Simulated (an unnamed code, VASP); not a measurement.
**One calculation of Si3C2, two programs**

```
CELL_PARAMETERS angstrom
2.77065 0.00000 0.00000
-1.38533 2.39945 0.00000
0.00000 0.00000 9.99514
ATOMIC_POSITIONS crystal
Si 0.00000 0.00000 0.75592
Si 0.00000 0.00000 0.24408
Si 0.00000 0.00000 0.50000
C 0.00000 0.00000 0.93774
C 0.00000 0.00000 0.06226
```

Alike in both runs: functional PBE; k mesh 18 × 18 × 4; occupations gaussian, width 0.1 eV; no spin polarisation.

The unnamed code relaxed the structure, and its values are those at the end. VASP's run is a single point on that final structure, the one shown.

|  | VASP | unnamed code |
| --- | --- | --- |
| version | VASP 6.6.1 | unnamed code |
| potentials or method | VASP PAW PBE potentials, release 64 (Si, C_h) | scalar-relativistic, plane waves, PAW |
| plane-wave cutoff (eV) | 1300 | 420 |
| valence electrons in the cell | 20 | 20 |

VASP gave:

```
gap on the k mesh at the Fermi level (eV) : none
pressure (GPa)                            : -0.1
rms of the force components (eV/Å)        : 0.004
```

Q: What did the unnamed code give for the same quantities?

A: gap on the k mesh at the Fermi level (eV): none; pressure (GPa): 0.0; rms of the force components (eV/Å): 0.000.

A gap of «none» marks a metal or a gap that the smearing closes.

Cost of the runs:

|  | unnamed code | VASP |
| --- | --- | --- |
| wall time | 69 s | not given |
| run on | 1 thread | 1 core |
| processor | Intel Xeon at 2.7 GHz | Intel Xeon Platinum 8375C (Ice Lake) |
| launch command | `dft run input.yaml --threads 1 --pin off --max-ram 2560MiB --backend cpu --events-out ev --progress --plain --runs-dir out` | `mpirun -np 1 vasp_std > vasp.out` |

Each run was timed once on a shared host, so it is rough. The unnamed code's time covers its whole relaxation, of 9 steps. The unnamed code was a development build.
